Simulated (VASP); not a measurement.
# MgO (Fm-3m) in VASP: settings compared, part 2 of 2

VASP 6.6.1. The steps go on from the part before.

## (3) Vibrations by perturbation theory, PBEsol

INCAR

```
  PREC = Accurate
  ENCUT = 520
  EDIFF = 1E-8
  ISMEAR = -1
  SIGMA = 0.05
  LREAL = False
  LASPH = True
  NELM = 100
  ALGO = Normal
  ISIF = 2
  LWAVE = False
  LCHARG = False
  GGA = PS
  IBRION = 8
  NSW = 1
```

KPOINTS

```
regular mesh
0
Gamma
  8 8 8
```

POSCAR

```
MgO
1.0
    0.0000000000      2.0970013927      2.0970013927
    2.0970013927      0.0000000000      2.0970013927
    2.0970013927      2.0970013927      0.0000000000
Mg O
1 1
Direct
    0.0000000000      0.0000000000      0.0000000000
    0.5000000000      0.5000000000      0.5000000000
```

Potentials or basis: VASP PAW PBE potentials, release 64 (Mg, O).

Run with:

```sh
cat potpaw_PBE.64/Mg/POTCAR potpaw_PBE.64/O/POTCAR > POTCAR
mpirun -np 1 vasp_std > vasp.out
```

OUTCAR:

```text
PREC = Accurate
   ENCUT = 520
   EDIFF = 1E-8
   ISMEAR = -1
   LREAL = False
   LASPH = True
   NELM = 100
   ISIF = 2
   GGA = PS
   IBRION = 8
   NSW = 1

 ion  position               nearest neighbor table
   1  0.000  0.000  0.000-   2 2.10   2 2.10   2 2.10   2 2.10   2 2.10   2 2.10
   2  0.500  0.500  0.500-   1 2.10   1 2.10   1 2.10   1 2.10   1 2.10   1 2.10

  LATTYP: Found a face centered cubic cell.
 ALAT       =     4.1940027854

  Lattice vectors:

 A1 = (   0.0000000000,   2.0970013927,   2.0970013927)
 A2 = (   2.0970013927,   0.0000000000,   2.0970013927)
 A3 = (   2.0970013927,   2.0970013927,   0.0000000000)

Analysis of symmetry for initial positions (statically):
=====================================================================
 Subroutine PRICEL returns:
 Original cell was already a primitive cell.

 Routine SETGRP: Setting up the symmetry group for a
 face centered cubic supercell.

 Subroutine GETGRP returns: Found 48 space group operations
 (whereof 48 operations were pure point group operations)
 out of a pool of 48 trial point group operations.

The static configuration has the point symmetry O_h .

Analysis of symmetry for dynamics (positions and initial velocities):
=====================================================================
 Subroutine PRICEL returns:
 Original cell was already a primitive cell.

 Routine SETGRP: Setting up the symmetry group for a
 face centered cubic supercell.

 Subroutine GETGRP returns: Found 48 space group operations
 (whereof 48 operations were pure point group operations)
[... 449 lines left out ...]
    total drift:                               -0.000000     -0.000000      0.000000

  FREE ENERGIE OF THE ION-ELECTRON SYSTEM (eV)
  ---------------------------------------------------
  free  energy   TOTEN  =       -12.5109893194 eV

  energy  without entropy=      -12.5109893193  energy(sigma->0) =      -12.51098932

[... ionic steps 2 to 3 ...]

--------------------------------------- Ionic step        4  -------------------------------------------

------------------------ aborting loop because EDIFF is reached ----------------------------------------

[... ionic steps 5 to 6 ...]

--------------------------------------- Ionic step        7  -------------------------------------------

 Free energy of the ion-electron system (eV)
  ---------------------------------------------------
  ---------------------------------------------------
  free energy    TOTEN  =        -0.35749904 eV

  energy without entropy =       -0.35749904

------------------------ aborting loop because EDIFF is reached ----------------------------------------

 INTERNAL STRAIN TENSOR  FOR ION    2  DIRECTION 1   (eV/Angst):
 -----------------------------------------------------------------------------
    -0.00547 -0.00000  0.00000
     0.00000  0.00707 -0.00000
    -0.00000 -0.00000  0.00707

 INTERNAL STRAIN TENSOR FOR ION    2 for displacements in x,y,z  (eV/Angst):
          X           Y           Z          XY          YZ          ZX
  --------------------------------------------------------------------------------
  x     0.00000     0.00000     0.00000     0.00000     0.00000     0.00000
  y     0.00000     0.00000     0.00000     0.00000     0.00000     0.00000
  z     0.00000     0.00000     0.00000     0.00000     0.00000     0.00000

 SECOND DERIVATIVES (NOT SYMMETRIZED)
 ------------------------------------
               1X          1Y          1Z          2X          2Y          2Z
  1X    -5.770467    0.000000    0.000000    5.770467    0.000000    0.000000
  1Y     0.000000   -5.770467    0.000000    0.000000    5.770467    0.000000
  1Z     0.000000    0.000000   -5.770467    0.000000    0.000000    5.770467
  2X     5.783999    0.000000    0.000000   -5.783999    0.000000    0.000000
  2Y     0.000000    5.783999    0.000000    0.000000   -5.783999    0.000000
  2Z     0.000000    0.000000    5.783999    0.000000    0.000000   -5.783999

 Eigenvectors and eigenvalues of the dynamical matrix
 ----------------------------------------------------

   1 f  =   12.098591 THz    76.017687 2PiTHz  403.565547 cm-1    50.035728 meV
             X         Y         Z           dx          dy          dz
      0.000000  0.000000  0.000000    -0.000000   -0.629613    0.000000
      2.097001  2.097001  2.097001     0.000000    0.776909    0.000000
[... 21 lines left out ...]
   6 f/i=    0.006931 THz     0.043547 2PiTHz    0.231183 cm-1     0.028663 meV
             X         Y         Z           dx          dy          dz
      0.000000  0.000000  0.000000     0.010315    0.776840    0.000000
      2.097001  2.097001  2.097001     0.008359    0.629558    0.000000

--------------------------------------------------------------------------------------------------------

 ELASTIC MODULI CONTR FROM IONIC RELAXATION (kBar)
 Direction    XX          YY          ZZ          XY          YZ          ZX
 --------------------------------------------------------------------------------
 XX           0.0000      0.0000      0.0000      0.0000      0.0000      0.0000
 YY           0.0000      0.0000      0.0000      0.0000      0.0000      0.0000
 ZZ           0.0000      0.0000      0.0000      0.0000      0.0000      0.0000
 XY           0.0000      0.0000      0.0000      0.0000      0.0000      0.0000
 YZ           0.0000      0.0000      0.0000      0.0000      0.0000      0.0000
 ZX           0.0000      0.0000      0.0000      0.0000      0.0000      0.0000
 --------------------------------------------------------------------------------
```

OSZICAR:

```text
N       E                     dE             d eps       ncg     rms          rms(c)
DAV:   1     0.160317965353E+02    0.16032E+02   -0.49297E+03   536   0.884E+02
DAV:   2    -0.134399585408E+02   -0.29472E+02   -0.29064E+02   576   0.151E+02
DAV:   3    -0.138991730706E+02   -0.45921E+00   -0.45921E+00   560   0.211E+01
[... 35 lines left out ...]
RMM:   6    -0.357507096279E+00   -0.51519E-07   -0.67454E-08  1556   0.275E-03    0.863E-04
RMM:   7    -0.357498680185E+00    0.84161E-05   -0.61323E-09  1582   0.955E-04    0.101E-04
RMM:   8    -0.357498984583E+00   -0.30440E-06   -0.17368E-10  1487   0.118E-04    0.194E-05
RMM:   9    -0.357499027913E+00   -0.43330E-07   -0.42269E-11  1630   0.469E-05    0.237E-06
RMM:  10    -0.357499041912E+00   -0.13999E-07   -0.13248E-11  1386   0.118E-05    0.654E-07
RMM:  11    -0.357499042917E+00   -0.10044E-08   -0.96944E-11   962   0.955E-06    0.457E-08
 Linear response finished
```

stdout:

```text
POSCAR found type information on POSCAR MgO
 POSCAR found :  2 types and       2 ions
 scaLAPACK will be used
 -----------------------------------------------------------------------------
|                                                                             |
|                                                                             |
|     You enforced a specific xc type in the INCAR file but a different       |
|     I HOPE YOU KNOW WHAT YOU ARE DOING!                                     |
|                                                                             |
 -----------------------------------------------------------------------------

 LDA part: xc-table for (Slater+PW92), standard interpolation
 POSCAR, INCAR and KPOINTS ok, starting setup
 FFT: planning ... GRIDC
 FFT: planning ... GRID_SOFT
 FFT: planning ... GRID
 WAVECAR not read
 entering main loop
 Linear response reoptimize wavefunctions to high precision
 Linear response DOF=           2
 Linear response progress:
 first order change of Fermi-energy   0.46076E-04
 force on displaced ion       1 direction 1 :  -5.770   0.000   0.000
 Linear response progress:
 first order change of Fermi-energy   0.10913E-02
 force on displaced ion       2 direction 1 :  -5.784   0.000   0.000
 Linear response finished
```

Run time: 28 s. Hardware: 1 thread of Intel Xeon 6975P-C, shared host; peak memory 0.17 GiB.

Results:

```
Highest phonon frequency at Γ, LO-TO splitting left out : 404 cm⁻¹
```

Phonon frequencies in cm⁻¹ (negative: imaginary):
```tsv
q point	frequencies
(0.000, 0.000, 0.000)	0 0 0 404 404 404
```

Caveat: the cell wasn't relaxed at this level first, which shifts response properties; the PAW data sets were made with another functional, which shifts forces and pressure a little.

## (4) Elastic constants, PBEsol

INCAR

```
SYSTEM = MgO
ALGO = Normal
EDIFF = 1E-8
ENCUT = 600
GGA = PS
IBRION = 6
ISIF = 3
ISMEAR = -1
LASPH = .True.
LCHARG = .True.
LREAL = .False.
LWAVE = .False.
NBANDS = 11
NELM = 60
NFREE = 2
NSW = 1
POTIM = 0.015
PREC = Accurate
SIGMA = 0.05
```

KPOINTS

```
k-points
0
Gamma
  8 8 8
  0 0 0
```

POSCAR is that of step 3.

Run with:

```sh
cat potpaw_PBE.64/Mg/POTCAR potpaw_PBE.64/O/POTCAR > POTCAR
mpirun -np 1 vasp_std > vasp.out
```

It took 75 s on 1 thread of Intel Xeon Platinum 8559C (Emerald Rapids), shared host; peak memory 0.2 GiB.

The run converged. Its results:

```yaml
Elastic_constants_C11_C12_C44: 315, 94, 148 GPa
Voigt_bulk_modulus: 167 GPa
Highest_phonon_frequency_at_Γ_LO-TO_splitting_left_out: 404 cm⁻¹
```

Phonon frequencies in cm⁻¹ (negative: imaginary):
```tsv
q point	frequencies
(0.000, 0.000, 0.000)	0 0 0 404 404 404
```

Elastic tensor in Voigt notation (GPa, in the Cartesian axes of the cell as first typed):
```
315  94  94   0   0   0
 94 315  94   0   0   0
 94  94 315   0   0   0
  0   0   0 148   0   0
  0   0   0   0 148   0
  0   0   0   0   0 148
```

Clamped-ion elastic tensor (GPa):
```
315  94  94   0   0   0
 94 315  94   0   0   0
 94  94 315   0   0   0
  0   0   0 148   0   0
  0   0   0   0 148   0
  0   0   0   0   0 148
```

On the elastic constants: the cell is under a pressure of 1.6 GPa, the mean of the first three numbers on OUTCAR's first "in kB" line. By convention, VASP's IBRION = 6 tables give the curvature of the energy in logarithmic strain, while the moduli and stability follow from the slopes of stress against strain. In a stressed cell the two differ by the pressure in the nine constants of the upper-left block (C11, C12, …, C33). So 1.6 GPa was added to those nine, and the others, such as C44, are unchanged. That makes C11 315 GPa in place of 314, and the Voigt bulk modulus 167 GPa in place of 166.

Caveat: the cell is under stress, which shifts elastic constants; the PAW data sets were made with another functional, which shifts forces and pressure a little.

## (5) Elastic constants, LDA

INCAR

```
ALGO = Normal ; EDIFF = 1E-8
ENCUT = 600 ; GGA = CA
IBRION = 6 ; ISIF = 3
ISMEAR = -1 ; LASPH = True
LCHARG = False ; LREAL = False
LWAVE = False ; NBANDS = 11
NELM = 80 ; NFREE = 2
NSW = 1 ; POTIM = 0.015
PREC = Accurate ; SIGMA = 0.05
```

KPOINTS

```
k-points
0
Gamma
  8 8 8
```

POSCAR is that of step 4.

Potentials or basis: VASP PAW LDA potentials, release 64 (Mg, O).

Run with:

```sh
cat potpaw_LDA.64/Mg/POTCAR potpaw_LDA.64/O/POTCAR > POTCAR
mpirun -np 1 vasp_std > vasp.out
```

Wall time 63 s (1 thread of Intel Xeon Platinum 8559C (Emerald Rapids), shared host); peak memory 0.19 GiB.

Results (log left out):

- Elastic constants C11, C12, C44: 287, 87, 151 GPa
- Voigt bulk modulus: 154 GPa
- Highest phonon frequency at Γ, LO-TO splitting left out: 391 cm⁻¹

Phonon frequencies in cm⁻¹ (negative: imaginary):
| q point | frequencies |
| --- | --- |
| (0.000, 0.000, 0.000) | 0 0 0 391 391 391 |

Elastic tensor in Voigt notation (GPa, in the Cartesian axes of the cell as first typed):
```
287  87  87   0   0   0
 87 287  87   0   0   0
 87  87 287   0   0   0
  0   0   0 151   0   0
  0   0   0   0 151   0
  0   0   0   0   0 151
```

Clamped-ion elastic tensor (GPa):
```
287  87  87   0   0   0
 87 287  87   0   0   0
 87  87 287   0   0   0
  0   0   0 151   0   0
  0   0   0   0 151   0
  0   0   0   0   0 151
```

On the elastic constants: here the cell is under a tension of 6.0 GPa (a pressure of −6.0 GPa), so 6.0 GPa was taken from the nine constants of the upper-left block (C11, C12, …, C33). That makes C11 287 GPa in place of 293, and the Voigt bulk modulus 154 GPa in place of 160.

Caveat: the cell is under stress, which shifts elastic constants.
